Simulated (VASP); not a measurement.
# EuS (Fm-3m) in VASP: single point with LDA

Aim: the single point of EuS with LDA.

Everything below comes from runs of VASP 6.6.1. Logs are shortened: lines on timing, memory, paths and dates and some standing lists are left out, and cuts for length are marked.

### Step 1. The cell of the first run

Symmetry: Fm-3m, No. 225, cubic system. Conventional cell: a = 5.957 Å, b = 5.957 Å, c = 5.957 Å, α = 90.00°, β = 90.00°, γ = 90.00°. Within 3.9 Å of Eu (site symmetry m-3m) lie 6 S at 2.98 Å. Within 3.9 Å of S (site symmetry m-3m) lie 6 Eu at 2.98 Å.

### Step 2. Single point, LDA, collinear spin, antiferromagnetic start

Input file INCAR:

```
ALGO = Normal ; EDIFF = 1E-6
ENCUT = 600 ; GGA = CA
GGA_COMPAT = F ; ISIF = 2
ISMEAR = -1 ; ISPIN = 2
ISYM = 0 ; LASPH = T
LCHARG = F ; LMAXMIX = 6
LORBIT = 11 ; LREAL = F
LWAVE = F ; MAGMOM = 7 -7 0 0
NBANDS = 35 ; NELM = 200
PREC = Accurate ; SIGMA = 0.02
```

Input file KPOINTS:

```
k-points
0
Gamma
  5 3 5
```

Input file POSCAR:

```
EuS
1.0
    0.0000000000     -2.9785000000     -2.9785000000
   -5.9570000000     -2.9785000000     -2.9785000000
    0.0000000000      2.9785000000     -2.9785000000
Eu S
2 2
Direct
    0.0000000000      0.0000000000      0.0000000000
    0.0000000000      0.5000000000      0.5000000000
    0.5000000000      0.0000000000      0.5000000000
    0.5000000000      0.5000000000      0.0000000000
```

Potentials or basis: VASP PAW PBE potentials, release 64 (Eu, S).

Launch:

```
cat potpaw_PBE.64/Eu/POTCAR potpaw_PBE.64/S/POTCAR > POTCAR
mpirun -np 1 vasp_std > vasp.out
```

OUTCAR:

```text
EDIFF = 1E-6
   ENCUT = 600
   GGA = CA
   ISIF = 2
   ISMEAR = -1
   ISPIN = 2
   ISYM = 0
   LASPH = T
   LORBIT = 11
   LREAL = F
   NELM = 200
   PREC = Accurate

 ion  position               nearest neighbor table
   1  0.000  0.000  0.000-   3 2.98   3 2.98   4 2.98   3 2.98   4 2.98   3 2.98
   2  0.000  0.500  0.500-   4 2.98   4 2.98   3 2.98   3 2.98   4 2.98   4 2.98
   3  0.500  0.000  0.500-   1 2.98   1 2.98   2 2.98   1 2.98   2 2.98   1 2.98
   4  0.500  0.500  0.000-   2 2.98   2 2.98   1 2.98   1 2.98   2 2.98   2 2.98

IMPORTANT INFORMATION: All symmetrisations will be switched off!
NOSYMM: (Re-)initialisation of all symmetry stuff for point group C_1.

----------------------------------------------------------------------------------------

                                     Primitive cell

  volume of cell :     105.6946

  direct lattice vectors                    reciprocal lattice vectors
     0.000000000 -2.978500000 -2.978500000     0.167869733 -0.167869733 -0.167869733
    -5.957000000 -2.978500000 -2.978500000    -0.167869733  0.000000000  0.000000000
     0.000000000  2.978500000 -2.978500000     0.000000000  0.167869733 -0.167869733

  length of vectors
     4.212235096  7.295805199  4.212235096     0.290758907  0.167869733  0.237403653

  position of ions in fractional coordinates (direct lattice)
     0.000000000  0.000000000  0.000000000
     0.000000000  0.500000000  0.500000000
     0.500000000  0.000000000  0.500000000
     0.500000000  0.500000000  0.000000000

  ion indices of the primitive-cell ions
   primitive index   ion index
                 1           1
                 2           2
                 3           3
                 4           4

----------------------------------------------------------------------------------------

 KPOINTS: k-points

Automatic generation of k-mesh.
 Grid dimensions read from file:
 generate k-points for:    5    3    5

 Generating k-lattice:

  Cartesian coordinates                     Fractional coordinates (reciprocal lattice)
     0.033573947 -0.033573947 -0.033573947     0.200000000  0.000000000  0.000000000
    -0.055956578  0.000000000  0.000000000     0.000000000  0.333333333  0.000000000
     0.000000000  0.033573947 -0.033573947     0.000000000  0.000000000  0.200000000

  Length of vectors
     0.058151781  0.055956578  0.047480731

  Shift w.r.t. Gamma in fractional coordinates (k-lattice)
     0.000000000  0.000000000  0.000000000

 -----------------------------------------------------------------------------
|                                                                             |
|           W    W    AA    RRRRR   N    N  II  N    N   GGGG   !!!           |
|           W    W   A  A   R    R  NN   N  II  NN   N  G    G  !!!           |
|           W    W  A    A  R    R  N N  N  II  N N  N  G       !!!           |
|           W WW W  AAAAAA  RRRRR   N  N N  II  N  N N  G  GGG   !            |
|           WW  WW  A    A  R   R   N   NN  II  N   NN  G    G                |
|           W    W  A    A  R    R  N    N  II  N    N   GGGG   !!!           |
|                                                                             |
|     Your reciprocal lattice and k-lattice belong to different lattice       |
|     classes:                                                                |
|                                                                             |
|        The reciprocal lattice is simple tetragonal,                         |
|        whereas your k-lattice is simple monoclinic.                         |
|                                                                             |
|     Results are often still useful ...                                      |
|                                                                             |
 -----------------------------------------------------------------------------

 WARNING: IBZKPT: internal override: KBLOWUP is changed to .FALSE.
      ... skipping the blow-up phase ...

 Subroutine IBZKPT returns following result:
 ===========================================

 Found     38 irreducible k-points:

 Following reciprocal coordinates:
            Coordinates               Weight
  0.000000  0.000000  0.000000      1.000000
  0.200000  0.000000  0.000000      2.000000
  0.400000  0.000000  0.000000      2.000000
  0.000000  0.333333  0.000000      2.000000
  0.200000  0.333333  0.000000      2.000000
  0.400000  0.333333  0.000000      2.000000
[... 16 lines left out ...]
 -0.200000 -0.333333  0.200000      2.000000
  0.000000  0.000000  0.400000      2.000000
 [... further k-points ...]
   k-points           NKPTS =     38   k-points in BZ     NKDIM =     38   number of bands    NBANDS=     35
   number of dos      NEDOS =    301   number of ions     NIONS =      4
   total plane-waves  NPLWV =  77760
   dimension x,y,z NGX =    36 NGY =   60 NGZ =   36
   dimension x,y,z NGXF=    72 NGYF=  120 NGZF=   72
   ions per type =               2   2
   NGX,Y,Z   is equivalent  to a cutoff of  14.21, 13.67, 14.21 a.u.
   NGXF,Y,Z  is equivalent  to a cutoff of  28.42, 27.34, 28.42 a.u.
 SYSTEM =  unknown system
   PREC   = accura    normal or accurate (medium, high low for compatibility)
   ISTART =      0    job   : 0-new  1-cont  2-samecut
   ICHARG =      2    charge: 1-file 2-atom 10-const
   ISPIN  =      2    spin polarized calculation?
   LNONCOLLINEAR =      F non collinear calculations
   LSORBIT =      F    spin-orbit coupling
   LASPH  =      T    aspherical Exc in radial PAW
   ENCUT  =  600.0 eV  44.10 Ry    6.64 a.u.   8.41 14.57  8.41*2*pi/ulx,y,z
   NELM   =    200;   NELMIN=  2; NELMDL= -5     # of ELM steps
   EDIFF  = 0.1E-05   stopping-criterion for ELM
   LREAL  =      F    real-space projection
   EDIFFG = 0.1E-04   stopping-criterion for IOM
   NSW    =      0    number of steps for IOM
   IBRION =     -1    ionic relax: 0-MD 1-quasi-New 2-CG
   NFREE  =      0    steps in history (QN), initial steepest desc. (CG)
   ISIF   =      2    stress and relaxation
   ISYM   =      0    0-nonsym 1-usesym 2-fastsym
   POTIM  = 0.5000    time-step for ionic-motion
   TEBEG  =    0.0;   TEEND  =   0.0 temperature during run
   PSTRESS=    0.0 pullay stress
   NELECT =      46.0000    total number of electrons
   NUPDOWN=      -1.0000    fix difference up-down
   EMIN   =  10.00;   EMAX   =-10.00  energy-range for DOS
   EFERMI =   0.00;   METHOD = LEGACY
   ISMEAR =    -1;   SIGMA  =   0.02  broadening in eV -4-tet -1-fermi 0-gaus
   EFERMI_NEDOS =   21; number of points for ismear=-14 and -15
   IALGO  =     38    algorithm
   IMIX   =      4    mixing-type and parameters
     AMIX     =   0.40;   BMIX     =  1.00
     AMIX_MAG =   1.60;   BMIX_MAG =  1.00
  volume/ion in A,a.u.               =      26.42       178.32
  Fermi-wavevector in a.u.,A,eV,Ry     =   1.240633  2.344456 20.941667  1.539169
  Thomas-Fermi vector in A             =   2.375065
   LORBIT       =     11    0 simple, 1 ext, 2 COOP (PROOUT), +10 PAW based schemes
   GGA     = CA    functional components
   LHFCALC =     F    Hartree Fock is set to
   AEXX    =    0.0000 exact exchange contribution
   IVDW    =     0    specifies the selected vdW correction
   LEPSILON=     F    determine dielectric tensor
   LRPA    =     F    only Hartree local field effects (RPA)
 spin polarized calculation
  energy-cutoff  :      600.00
  volume of cell :      105.69
 maximum number of plane-waves:      3563
 NGX is ok and might be reduce to    36

 number of electron      45.9999994 magnetization       0.0001895

 number of electron      45.9999994 magnetization      -0.0003820

 Free energy of the ion-electron system (eV)
  ---------------------------------------------------
  ext. energy  EPLUGINS =         0.00000000
  ---------------------------------------------------
  free energy    TOTEN  =       -41.03884471 eV

  energy without entropy =      -41.03353916  energy(sigma->0) =      -41.03619194

 E-fermi :   3.8212     XC(G=0): -10.0095

 val. band max:        3.7957109827   @ k =  -0.4000  -0.3333   0.4000
 cond. band min:       3.8319455299   @ k =   0.0000   0.0000   0.0000
 fundamental gap:      0.0362345472
 Fermi energy:         3.8212396951

 spin component 1

 k-point     1 :       0.0000    0.0000    0.0000
  band No.  band energies     occupation
      1     -37.2505      1.00000
      2     -34.4776      1.00000
      3     -16.2139      1.00000
      4     -16.1588      1.00000
      5     -16.1584      1.00000
      6     -14.1705      1.00000
[... 27 lines left out ...]
     34       8.0381      0.00000
     35       8.0544      0.00000
[... 843 lines left out ...]
      5     -16.1374      1.00000
      6     -14.3770      1.00000
[... 27 lines left out ...]
     34       8.0624      0.00000
     35       8.2641      0.00000

 [... further k-points ...]

 spin component 2

 k-point     1 :       0.0000    0.0000    0.0000
  band No.  band energies     occupation
      1     -37.2481      1.00000
      2     -34.4802      1.00000
      3     -16.2120      1.00000
      4     -16.1567      1.00000
      5     -16.1564      1.00000
      6     -14.1724      1.00000
[... 27 lines left out ...]
     34       7.9780      0.00000
     35       8.0646      0.00000
[... 843 lines left out ...]
      5     -16.1353      1.00000
      6     -14.3791      1.00000
[... 27 lines left out ...]
     34       8.0588      0.00000
     35       8.2433      0.00000

 [... further k-points ...]

------------------------ aborting loop because EDIFF is reached ----------------------------------------

  FORCE on cell =-STRESS in cart. coord.  units (eV):
  Direction    XX          YY          ZZ          XY          YZ          ZX
  --------------------------------------------------------------------------------------
  -------------------------------------------------------------------------------------
  Total       -4.9132542     -5.1906624     -5.1905118      0.0134902     -0.0024878      0.0134948
  in kB      -74.4778295    -78.6829363    -78.6806538      0.2044914     -0.0377118      0.2045616
  external PRESSURE =     -77.2804732 kB  Pullay stress =       0.0000000 kB

 VOLUME and BASIS-vectors are now :
 -----------------------------------------------------------------------------
  energy-cutoff  :      600.00
  volume of cell :      105.69
      direct lattice vectors                 reciprocal lattice vectors
     0.000000000 -2.978500000 -2.978500000     0.167869733 -0.167869733 -0.167869733
    -5.957000000 -2.978500000 -2.978500000    -0.167869733  0.000000000  0.000000000
     0.000000000  2.978500000 -2.978500000     0.000000000  0.167869733 -0.167869733

 POSITION                                       TOTAL-FORCE (eV/Angst)
 -----------------------------------------------------------------------------------
      0.00000      0.00000      0.00000        -0.000005      0.000003      0.000018
     -2.97850      0.00000     -2.97850         0.000005      0.000003     -0.000018
      0.00000      0.00000     -2.97850        -0.000005     -0.000005      0.000003
     -2.97850     -2.97850     -2.97850         0.000005     -0.000001     -0.000003
 -----------------------------------------------------------------------------------
    total drift:                                0.000014      0.000009     -0.000012

  FREE ENERGIE OF THE ION-ELECTRON SYSTEM (eV)
  ---------------------------------------------------
  free  energy   TOTEN  =       -41.0388447064 eV

  energy  without entropy=      -41.0335391641  energy(sigma->0) =      -41.03619194

 total charge

# of ion       s       p       d       f       tot
--------------------------------------------------
    1        2.021   5.695   0.318   6.639  14.673
    2        2.021   5.695   0.318   6.633  14.667
    3        1.307   2.386   0.000   0.000   3.693
    4        1.307   2.386   0.000   0.000   3.693
--------------------------------------------------
tot          6.656  16.161   0.636  13.272  36.726

 magnetization (x)

# of ion       s       p       d       f       tot
--------------------------------------------------
    1       -0.009  -0.089   0.051   6.604   6.557
    2        0.009   0.089  -0.051  -6.598  -6.551
    3       -0.002  -0.020   0.000   0.000  -0.022
    4        0.002   0.020   0.000   0.000   0.022
--------------------------------------------------
tot          0.000   0.000  -0.000   0.006   0.006
```

It took 9.2 min on 1 thread of Intel Xeon Platinum 8488C (Sapphire Rapids), shared host; peak memory 0.4 GiB.

Results:

- Free energy: -41.0388 eV
- Pressure: -7.7 GPa
- Band gap on the k mesh: zero (filled and empty bands overlap)
- Net moment: 0.00 μB per cell
- Site moments: Eu +6.56, -6.55; S -0.02, +0.02 μB
- Valence electrons inside the program's atomic spheres: Eu 14.67; S 3.69

Caveat: the cell stands under tension; the antiferromagnetic order is the one typed at the start, and another may lie lower; the PAW data sets were made with another functional, which shifts forces and pressure a little; spin-orbit coupling is left out, which moves the levels of the heavy elements; semilocal functionals describe open f shells poorly, which spoils levels, moments and volumes. The state reached can hang on the start; a lower one may exist.

The gap in the log of VASP goes by the Fermi energy; the results here count the filled bands.